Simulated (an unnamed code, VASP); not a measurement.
# One calculation of Zr3W, two programs

Contents of INCAR:

```
ALGO     = Normal         # electronic algorithm
EDIFF    = 1E-6           # SCF threshold, eV
ENCUT    = 500            # plane-wave cutoff, eV
GGA      = PE             # functional
GGA_COMPAT= F            
ISIF     = 2              # what is computed and relaxed
ISMEAR   = 0              # smearing method
ISPIN    = 2              # spin polarisation
LASPH    = T              # aspherical terms in the spheres
LCHARG   = T              # write CHGCAR
LELF     = T              # ELF
LMAXMIX  = 4              # l up to which the mixer works
LORBIT   = 11             # projections on sites
LREAL    = F              # projectors in reciprocal space
LVHAR    = T            
LWAVE    = F              # write WAVECAR
MAGMOM   = 1 1 1 0        # initial moments
NBANDS   = 37             # bands
NELM     = 200            # most SCF steps
PREC     = Accurate       # precision mode
SIGMA    = 0.1            # smearing width, eV
```

Contents of KPOINTS:

```
k-points
0
Gamma
  4 4 4
```

POSCAR

```
Zr3W
1.0
    0.0000000000      3.4484230160      3.4484230160
    3.4484230160      0.0000000000      3.4484230160
    3.4484230160      3.4484230160      0.0000000000
Zr W
3 1
Direct
    0.2500000000      0.2500000000      0.2500000000
    0.7500000000      0.7500000000      0.7500000000
    0.5000000000      0.5000000000      0.5000000000
    0.0000000000      0.0000000000      0.0000000000
```

Input for the unnamed code:

```yaml
crystal:
  lattice:
    - [0.0, 3.448423016, 3.448423016]
    - [3.448423016, 0.0, 3.448423016]
    - [3.448423016, 3.448423016, 0.0]
  atoms:
    - { symbol: Zr, position: [0.25, 0.25, 0.25], spin: 1.0 }
    - { symbol: Zr, position: [0.75, 0.75, 0.75], spin: 1.0 }
    - { symbol: Zr, position: [0.5, 0.5, 0.5], spin: 1.0 }
    - { symbol: W, position: [0.0, 0.0, 0.0] }
basis:
  ecutwfc: 420
kpoints:
  mp_grid: { grid: [4, 4, 4] }
hamiltonian:
  xc: pbe
scf:
  occupations: { method: gaussian, width: 0.1 }
  lower_state_search: "off"
output:
  forces: true
  stress: true
  eigenvalues: true
  populations: true
magnetization:
  spin_polarized: true
```

Alike in both runs: task single point; functional PBE; k mesh 4 × 4 × 4; occupations gaussian, width 0.1 eV; collinear spin.

|  | VASP | unnamed code |
| --- | --- | --- |
| version | VASP 6.6.1 | unnamed code |
| potentials or method | VASP PAW PBE potentials, release 64 (Zr_sv, W_sv) | scalar-relativistic, plane waves, PAW |
| plane-wave cutoff (eV) | 500 | 420 |
| valence electrons in the cell | 50 | 50 |

|  | VASP | unnamed code | unnamed code less VASP |
| --- | --- | --- | --- |
| gap on the k mesh at the Fermi level (eV) | none | none | - |
| pressure (GPa) | -1.1 | -1.2 | -0.07 |
| net moment per atom (μB) | 0.00 | 0.00 | 0.000 |

A gap of «none» marks a metal or a gap that the smearing closes. The unnamed code's warnings: seeded moment not kept.

The k mesh is coarse, so the values compare programs but aren't converged. Neither program's run includes spin-orbit coupling.

How long it took:

|  | unnamed code | VASP |
| --- | --- | --- |
| wall time | 11 s | not given |
| run on | 1 thread | 1 core |
| processor | Intel Xeon at 2.5 GHz (Skylake/Cascade Lake) | Intel Xeon 8259CL |
| launch command | `dft run input.yaml --threads 1 --pin off --max-ram 2560MiB --backend cpu --events-out ev --progress --plain --runs-dir out` | `mpirun -np 1 vasp_std > vasp.out` |

Each run was timed once on a shared host, so it is rough. A run may also have computed things that aren't shown. The unnamed code was a development build.
